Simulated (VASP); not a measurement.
# MoW4 (R-3m) in VASP: single point with PBE

Aim: the single point of MoW4 with PBE.

Program: VASP 6.6.1. These are calculated values, not measurements. Logs are shortened: lines on timing, memory, paths and dates and some standing lists are left out, and cuts for length are marked.

### Step 1. The cell of the first run

The structure is trigonal, space group R-3m (No. 166). The conventional cell has a = 4.483 Å, b = 4.483 Å, c = 13.838 Å, α = 90.00°, β = 90.00°, γ = 120.00°. Within 3.6 Å of Mo (site symmetry -3m) lie 14 W at 2.75 to 3.18 Å. W (site symmetry 3m) has 11 W at 2.75 to 3.18 Å and 3 Mo at 2.75 Å within 3.6 Å. W (site symmetry 3m) has 10 W at 2.75 to 3.18 Å and 4 Mo at 2.77 to 3.18 Å within 3.6 Å.

### Step 2. Single point, PBE

INCAR

```
SYSTEM = MoW4
  ALGO = Normal
  EDIFF = 1E-6
  ENCUT = 500
  GGA = PE
  GGA_COMPAT = .FALSE.
  ISIF = 2
  ISMEAR = 0
  LASPH = .TRUE.
  LCHARG = .FALSE.
  LREAL = .FALSE.
  LWAVE = .FALSE.
  NBANDS = 43
  NELM = 120
  PREC = Accurate
  SIGMA = 0.1
```

KPOINTS

```
k-points
0
G
  6 6 6
  0 0 0
```

POSCAR

```
MoW4
1.0
    2.2414822825      1.2941203992      4.6126617525
   -2.2414822825      1.2941203992      4.6126617525
    0.0000000000     -2.5882407983      4.6126617525
Mo W
1 4
Direct
    0.0000000000      0.0000000000      0.0000000000
    0.4000103540      0.4000103540      0.4000103540
    0.2000930254      0.2000930254      0.2000930254
    0.7999069746      0.7999069746      0.7999069746
    0.5999896460      0.5999896460      0.5999896460
```

Potentials or basis: VASP PAW PBE potentials, release 64 (Mo_sv, W_sv).

Started as:

```console
$ cat potpaw_PBE.64/Mo_sv/POTCAR potpaw_PBE.64/W_sv/POTCAR > POTCAR
$ mpirun -np 1 vasp_std > vasp.out
```

OUTCAR:

```text
SYSTEM = MoW4
   EDIFF = 1E-6
   ENCUT = 500
   GGA = PE
   ISIF = 2
   ISMEAR = 0
   LASPH = .TRUE.
   LREAL = .FALSE.
   NELM = 120
   PREC = Accurate

 ion  position               nearest neighbor table
   1  0.000  0.000  0.000-   5 2.75   2 2.75   5 2.75   5 2.75   2 2.75   2 2.75   4 2.77   3 2.77
                             4 3.18   3 3.18   4 3.18   3 3.18   4 3.18   3 3.18
   2  0.400  0.400  0.400-   4 2.75   4 2.75   4 2.75   1 2.75   1 2.75   1 2.75   3 2.77   5 2.77
                             5 3.18   5 3.18   5 3.18   3 3.18   3 3.18   3 3.18
   3  0.200  0.200  0.200-   5 2.75   5 2.75   5 2.75   4 2.75   4 2.75   4 2.75   2 2.77   1 2.77
                             1 3.18   1 3.18   1 3.18   2 3.18   2 3.18   2 3.18
   4  0.800  0.800  0.800-   2 2.75   2 2.75   2 2.75   3 2.75   3 2.75   3 2.75   5 2.77   1 2.77
                             1 3.18   1 3.18   1 3.18   5 3.18   5 3.18   5 3.18
   5  0.600  0.600  0.600-   3 2.75   3 2.75   3 2.75   1 2.75   1 2.75   1 2.75   4 2.77   2 2.77
                             2 3.18   2 3.18   2 3.18   4 3.18   4 3.18   4 3.18

  LATTYP: Found a trigonal (rhomboedric) cell.
 ALAT       =     5.2892002111
 COS(alpha) =     0.6408130055

  Lattice vectors:

 A1 = (   2.2414822825,   1.2941203992,   4.6126617525)
 A2 = (  -2.2414822825,   1.2941203992,   4.6126617525)
 A3 = (   0.0000000000,  -2.5882407983,   4.6126617525)

Analysis of symmetry for initial positions (statically):
=====================================================================
 Subroutine PRICEL returns:
 Original cell was already a primitive cell.

 Routine SETGRP: Setting up the symmetry group for a
 trigonal (rhombohedral) supercell.

 Subroutine GETGRP returns: Found 12 space group operations
 (whereof 12 operations were pure point group operations)
 out of a pool of 12 trial point group operations.

The static configuration has the point symmetry D_3d.

Analysis of symmetry for dynamics (positions and initial velocities):
=====================================================================
 Subroutine PRICEL returns:
 Original cell was already a primitive cell.

 Routine SETGRP: Setting up the symmetry group for a
 trigonal (rhombohedral) supercell.

 Subroutine GETGRP returns: Found 12 space group operations
 (whereof 12 operations were pure point group operations)
 out of a pool of 12 trial point group operations.

The dynamic configuration has the point symmetry D_3d.

 Subroutine INISYM returns: Found 12 space group operations
 (whereof 12 operations are pure point group operations),
 and found     1 'primitive' translations

----------------------------------------------------------------------------------------

                                     Primitive cell

  volume of cell :      80.2810

  direct lattice vectors                    reciprocal lattice vectors
     2.241482282  1.294120399  4.612661753     0.223066675  0.128787605  0.072264855
    -2.241482282  1.294120399  4.612661753    -0.223066675  0.128787605  0.072264855
     0.000000000 -2.588240798  4.612661753     0.000000000 -0.257575210  0.072264855

  length of vectors
     5.289200211  5.289200211  5.289200211     0.267520463  0.267520463  0.267520463

  position of ions in fractional coordinates (direct lattice)
     0.000000000  0.000000000  0.000000000
     0.400010354  0.400010354  0.400010354
     0.200093025  0.200093025  0.200093025
     0.799906975  0.799906975  0.799906975
     0.599989646  0.599989646  0.599989646

  ion indices of the primitive-cell ions
   primitive index   ion index
                 1           1
                 2           2
                 3           3
                 4           4
                 5           5

----------------------------------------------------------------------------------------

 KPOINTS: k-points

Automatic generation of k-mesh.
 Grid dimensions read from file:
 generate k-points for:    6    6    6

 Generating k-lattice:

  Cartesian coordinates                     Fractional coordinates (reciprocal lattice)
     0.037177779  0.021464601  0.012044143     0.166666667 -0.000000000  0.000000000
    -0.037177779  0.021464601  0.012044143    -0.000000000  0.166666667  0.000000000
     0.000000000 -0.042929202  0.012044143     0.000000000  0.000000000  0.166666667

  Length of vectors
     0.044586744  0.044586744  0.044586744

  Shift w.r.t. Gamma in fractional coordinates (k-lattice)
     0.000000000  0.000000000  0.000000000

 Subroutine IBZKPT returns following result:
 ===========================================

 Found     32 irreducible k-points:

 Following reciprocal coordinates:
            Coordinates               Weight
  0.000000  0.000000  0.000000      1.000000
  0.166667  0.000000 -0.000000      6.000000
  0.333333  0.000000 -0.000000      6.000000
  0.500000  0.000000  0.000000      3.000000
  0.166667  0.166667 -0.000000      6.000000
  0.333333  0.166667  0.000000     12.000000
[... 16 lines left out ...]
  0.500000  0.500000  0.166667      6.000000
 -0.333333  0.500000  0.166667     12.000000
 [... further k-points ...]
   k-points           NKPTS =     32   k-points in BZ     NKDIM =     32   number of bands    NBANDS=     43
   number of dos      NEDOS =    301   number of ions     NIONS =      5
   total plane-waves  NPLWV =  64000
   dimension x,y,z NGX =    40 NGY =   40 NGZ =   40
   dimension x,y,z NGXF=    80 NGYF=   80 NGZF=   80
   ions per type =               1   4
   NGX,Y,Z   is equivalent  to a cutoff of  12.57, 12.57, 12.57 a.u.
   NGXF,Y,Z  is equivalent  to a cutoff of  25.14, 25.14, 25.14 a.u.
 SYSTEM =  MoW4
   PREC   = accura    normal or accurate (medium, high low for compatibility)
   ISTART =      0    job   : 0-new  1-cont  2-samecut
   ICHARG =      2    charge: 1-file 2-atom 10-const
   ISPIN  =      1    spin polarized calculation?
   LNONCOLLINEAR =      F non collinear calculations
   LSORBIT =      F    spin-orbit coupling
   LASPH  =      T    aspherical Exc in radial PAW
   ENCUT  =  500.0 eV  36.75 Ry    6.06 a.u.   9.64  9.64  9.64*2*pi/ulx,y,z
   NELM   =    120;   NELMIN=  2; NELMDL= -5     # of ELM steps
   EDIFF  = 0.1E-05   stopping-criterion for ELM
   LREAL  =      F    real-space projection
   EDIFFG = 0.1E-04   stopping-criterion for IOM
   NSW    =      0    number of steps for IOM
   IBRION =     -1    ionic relax: 0-MD 1-quasi-New 2-CG
   NFREE  =      0    steps in history (QN), initial steepest desc. (CG)
   ISIF   =      2    stress and relaxation
   ISYM   =      2    0-nonsym 1-usesym 2-fastsym
   POTIM  = 0.5000    time-step for ionic-motion
   TEBEG  =    0.0;   TEEND  =   0.0 temperature during run
   PSTRESS=    0.0 pullay stress
   NELECT =      70.0000    total number of electrons
   NUPDOWN=      -1.0000    fix difference up-down
   EMIN   =  10.00;   EMAX   =-10.00  energy-range for DOS
   EFERMI =   0.00;   METHOD = LEGACY
   ISMEAR =     0;   SIGMA  =   0.10  broadening in eV -4-tet -1-fermi 0-gaus
   EFERMI_NEDOS =   21; number of points for ismear=-14 and -15
   IALGO  =     38    algorithm
   IMIX   =      4    mixing-type and parameters
     AMIX     =   0.40;   BMIX     =  1.00
     AMIX_MAG =   1.60;   BMIX_MAG =  1.00
  volume/ion in A,a.u.               =      16.06       108.35
  Fermi-wavevector in a.u.,A,eV,Ry     =   1.563999  2.955530 33.281128  2.446094
  Thomas-Fermi vector in A             =   2.666688
   LORBIT       =      0    0 simple, 1 ext, 2 COOP (PROOUT), +10 PAW based schemes
   GGA     = PE    functional components
   LHFCALC =     F    Hartree Fock is set to
   AEXX    =    0.0000 exact exchange contribution
   IVDW    =     0    specifies the selected vdW correction
   LEPSILON=     F    determine dielectric tensor
   LRPA    =     F    only Hartree local field effects (RPA)
 non-spin polarized calculation
 Gauss-broadening in eV      SIGMA  =   0.10
  energy-cutoff  :      500.00
  volume of cell :       80.28
 maximum number of plane-waves:      2056
 NGX is ok and might be reduce to    40

 number of electron      70.0000002 magnetization

 Free energy of the ion-electron system (eV)
  ---------------------------------------------------
  ext. energy  EPLUGINS =         0.00000000
  ---------------------------------------------------
  free energy    TOTEN  =       -62.77118219 eV

  energy without entropy =      -62.75973960  energy(sigma->0) =      -62.76546090

 E-fermi :  11.4198     XC(G=0): -13.5057

 val. band max:       11.3786624314   @ k =   0.3333   0.0000  -0.0000
 cond. band min:      11.4224837899   @ k =  -0.3333   0.1667   0.1667
 fundamental gap:      0.0438213585
 Fermi energy:        11.4197616075

 k-point     1 :       0.0000    0.0000    0.0000
  band No.  band energies     occupation
      1     -62.7483      2.00000
      2     -62.6755      2.00000
      3     -62.6127      2.00000
      4     -62.5627      2.00000
      5     -49.6424      2.00000
      6     -27.2772      2.00000
[... 35 lines left out ...]
     42      14.2507      0.00000
     43      14.5595      0.00000

 k-point     2 :       0.1667    0.0000   -0.0000
  band No.  band energies     occupation
      1     -62.7408      2.00000
      2     -62.6751      2.00000
      3     -62.6148      2.00000
      4     -62.5686      2.00000
      5     -49.6427      2.00000
      6     -27.3287      2.00000
[... 35 lines left out ...]
     42      14.0863      0.00000
     43      14.4836      0.00000

 k-point     3 :       0.3333    0.0000   -0.0000
  band No.  band energies     occupation
      1     -62.7231      2.00000
      2     -62.6745      2.00000
      3     -62.6203      2.00000
      4     -62.5816      2.00000
      5     -49.6433      2.00000
      6     -27.4109      2.00000
[... 919 lines left out ...]
      6     -27.4031      2.00000
[... 35 lines left out ...]
     42      14.0661      0.00000
     43      14.0846      0.00000

 k-point    24 :      -0.3333    0.5000    0.1667
  band No.  band energies     occupation
      1     -62.7007      2.00000
      2     -62.6866      2.00000
      3     -62.6220      2.00000
      4     -62.5904      2.00000
      5     -49.6437      2.00000
      6     -27.3888      2.00000
[... 35 lines left out ...]
     42      14.2362      0.00000
     43      14.2772      0.00000

 [... further k-points ...]

------------------------ aborting loop because EDIFF is reached ----------------------------------------

  FORCE on cell =-STRESS in cart. coord.  units (eV):
  Direction    XX          YY          ZZ          XY          YZ          ZX
  --------------------------------------------------------------------------------------
  -------------------------------------------------------------------------------------
  Total        0.8882447      0.8882447     -0.5400563      0.0000000     -0.0000000      0.0000000
  in kB       17.7267996     17.7267996    -10.7779641      0.0000000     -0.0000000      0.0000000
  external PRESSURE =       8.2252117 kB  Pullay stress =       0.0000000 kB

 VOLUME and BASIS-vectors are now :
 -----------------------------------------------------------------------------
  energy-cutoff  :      500.00
  volume of cell :       80.28
      direct lattice vectors                 reciprocal lattice vectors
     2.241482282  1.294120399  4.612661753     0.223066675  0.128787605  0.072264855
    -2.241482282  1.294120399  4.612661753    -0.223066675  0.128787605  0.072264855
     0.000000000 -2.588240798  4.612661753     0.000000000 -0.257575210  0.072264855

 POSITION                                       TOTAL-FORCE (eV/Angst)
 -----------------------------------------------------------------------------------
      0.00000      0.00000      0.00000         0.000000      0.000000      0.000000
      0.00000      0.00000      5.53534         0.000000     -0.000000     -0.039977
      0.00000      0.00000      2.76888         0.000000     -0.000000     -0.032128
      0.00000      0.00000     11.06910         0.000000      0.000000      0.032128
      0.00000      0.00000      8.30265         0.000000      0.000000      0.039977
 -----------------------------------------------------------------------------------
    total drift:                                0.000000      0.000000      0.000000

  FREE ENERGIE OF THE ION-ELECTRON SYSTEM (eV)
  ---------------------------------------------------
  free  energy   TOTEN  =       -62.7711821887 eV

  energy  without entropy=      -62.7597396049  energy(sigma->0) =      -62.76546090
```

Wall time 2.1 min (1 thread of Intel Xeon 8481C, shared host); peak memory 0.28 GiB.

What came out:

```yaml
Free_energy: -62.7712 eV
Pressure: 0.8 GPa
Largest_force: 0.040 eV/Å
Band_gap_on_the_k_mesh: zero (bands 35 and 36 overlap by 2.88 eV)
```

Forces on the atoms (eV/Å):
```
Mo   0.000  0.000  0.000
W    0.000  0.000 -0.040
W    0.000  0.000 -0.032
W    0.000  0.000  0.032
W    0.000  0.000  0.040
```

Stress tensor (GPa, compression positive):
```
 1.77  0.00  0.00
 0.00  1.77  0.00
 0.00  0.00 -1.08
```

Levels at points of the mesh, in eV from the Fermi level:
```
           k point  band 33  band 34  band 35  band 36  band 37  band 38
(0.00, 0.00, 0.00)    -1.87    -1.27    -1.27    -1.13     2.02     2.02
(0.50, 0.00, 0.00)    -1.68    -1.63    -0.14     0.03     0.79     1.51
(0.50, 0.50, 0.00)    -1.08    -0.98     0.43     0.64     0.89     1.77
(0.50, 0.50, 0.50)    -2.36    -2.36     1.75     1.77     1.77     2.11
```

Caveat: spin-orbit coupling is left out, which moves the levels of the heavy elements.

The gap in the log of VASP goes by the Fermi energy; the results here count the filled bands.